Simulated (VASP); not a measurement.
Runs of VASP 6.6.1 on Al. The structure is that of space group C2/m (No. 12), or close to it. The cells are those of the table. 

```csv
cell,gap on the mesh (eV),pressure (GPa),largest force (eV/Å)
"a = 2.782, b = 2.782, c = 9.138 Å, angles 86.5, 86.5, 109.5°, 4 atoms",none,3.1,1.82
"a = 2.782, b = 2.782, c = 9.239 Å, angles 81.9, 86.5, 109.5°, 4 atoms",none,(a),2.26
"a = 2.782, b = 2.782, c = 9.177 Å, angles 85.4, 85.4, 109.5°, 4 atoms",none,4.3,2.52
"a = 2.782, b = 2.782, c = 9.092 Å, angles 88.8, 88.8, 109.5°, 4 atoms",none,(b),0.39
"a = 2.782, b = 2.782, c = 9.109 Å, angles 87.7, 87.7, 109.5°, 4 atoms",none,1.6,1.02
```

Alike in all rows: task single point; level PBEsol; potentials or basis VASP PAW PBE potentials, release 64 (Al); no spin polarisation; k mesh 16 × 16 × 5; cutoff (eV) 520; smearing gaussian 0.15 eV.

Fill in the values left out.

(a) 3.9; (b) 0.5.

Caveats: the PAW data sets were made with another functional, which shifts forces and pressure a little; the cell stands under pressure (at least some runs); the stress differs along the axes, from -1 to 9 GPa (at least some runs); the stress differs along the axes, from 0 to 6 GPa (at least some runs).

A gap of «none» marks levels without a gap at the run's occupations.

Timing: 5 timed runs behind this (PBEsol single point; inputs of 4 atoms) took 7.3 to 15 min of wall time each (median 7.6 min), on one MPI rank of virtual AMD Turin. Launch command: `mpirun -np 1 vasp_std > vasp.out`. The hosts were shared with other jobs, which can slow a run.
